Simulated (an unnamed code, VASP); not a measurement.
## SiGe in VASP and in the unnamed code

File POSCAR:

```
SiGe
1.0
    3.9434214203      0.0000000000      0.0000000000
   -1.9717107102      3.4151031278      0.0000000000
    0.0000000000      0.0000000000      6.4381568674
Si Ge
2 2
Direct
    0.6666666667      0.3333333333      0.8752128676
    0.3333333333      0.6666666667      0.3752128676
    0.6666666667      0.3333333333      0.4997861324
    0.3333333333      0.6666666667     -0.0002138676
```

INCAR.step1

```
SYSTEM = SiGe
ALGO = Normal
EDIFF = 1E-4
ENCUT = 520
GGA = PE
ISMEAR = 0
LASPH = .TRUE.
LCHARG = .FALSE.
LREAL = .FALSE.
LWAVE = .TRUE.
NBANDS = 26
NELM = 60
PREC = Accurate
SIGMA = 0.02
```

File INCAR.step2:

```
SYSTEM = SiGe
ALGO = Normal
EDIFF = 1E-7
ENCUT = 520
ISIF = 2
ISMEAR = 0
ISTART = 1
LASPH = .TRUE.
LCHARG = .FALSE.
LMIXTAU = .TRUE.
LREAL = .FALSE.
LWAVE = .FALSE.
METAGGA = R2SCAN
NBANDS = 26
NELM = 60
PREC = Accurate
SIGMA = 0.02
```

File KPOINTS:

```
k-points
0
G
  12 12 4
  0 0 0
```

Input for the unnamed code:

```yaml
crystal:
  lattice:
    - [3.9434214203, 0.0, 0.0]
    - [-1.9717107102, 3.4151031278, 0.0]
    - [0.0, 0.0, 6.4381568674]
  atoms:
    - { symbol: Si, position: [0.6666666667, 0.3333333333, 0.8752128676] }
    - { symbol: Si, position: [0.3333333333, 0.6666666667, 0.3752128676] }
    - { symbol: Ge, position: [0.6666666667, 0.3333333333, 0.4997861324] }
    - { symbol: Ge, position: [0.3333333333, 0.6666666667, -0.0002138676] }
basis:
  ecutwfc: 500
kpoints:
  mp_grid: { grid: [12, 12, 4] }
  band_path: { path: [VBM, CBM], npoints: 2 }
hamiltonian:
  xc: r2scan
scf:
  occupations: { method: gaussian, width: 0.02 }
output:
  forces: true
  stress: true
  eigenvalues: true
checkpoint:
  read: start.run
  write: ck
  compress: false
  write_wavefunctions: false
  write_every: 100000
```

Alike in both runs: task single point; functional r2SCAN; k mesh 12 × 12 × 4; occupations gaussian, width 0.02 eV; no spin polarisation.

```csv
,VASP,unnamed code
version,VASP 6.6.1,unnamed code
potentials or method,"VASP PAW PBE potentials, release 64 (Si, Ge_d)","scalar-relativistic, plane waves, PAW"
plane-wave cutoff (eV),520,500
valence electrons in the cell,36,36
```

|  | VASP | unnamed code | unnamed code less VASP |
| --- | --- | --- | --- |
| gap on the k mesh at the Fermi level (eV) | 0.59 | 0.60 | +0.007 |
| least direct gap on the mesh (eV) | 0.59 | 0.60 | +0.007 |
| pressure (GPa) | -1.4 | -1.4 | +0.04 |
| traceless stress, the component that is largest in VASP (GPa) | 1.41 | 1.40 | -0.010 |

VASP's potentials were made for PBE, not for r2SCAN. With one functional, cell and mesh, what is left measures potentials, basis and numerics.

Time and hardware:

- unnamed code: 33 s of wall time on 1 thread of an Intel Xeon Platinum 8488C (Sapphire Rapids), started by `dft run input.yaml --threads 1 --pin off --max-ram 2560MiB --backend cpu --events-out ev --progress --plain --runs-dir out`.

Each run was timed once on a host shared with other jobs, which can slow it. A time includes anything else that the run computed. The unnamed code was a development build. These times show the scale of the cost.
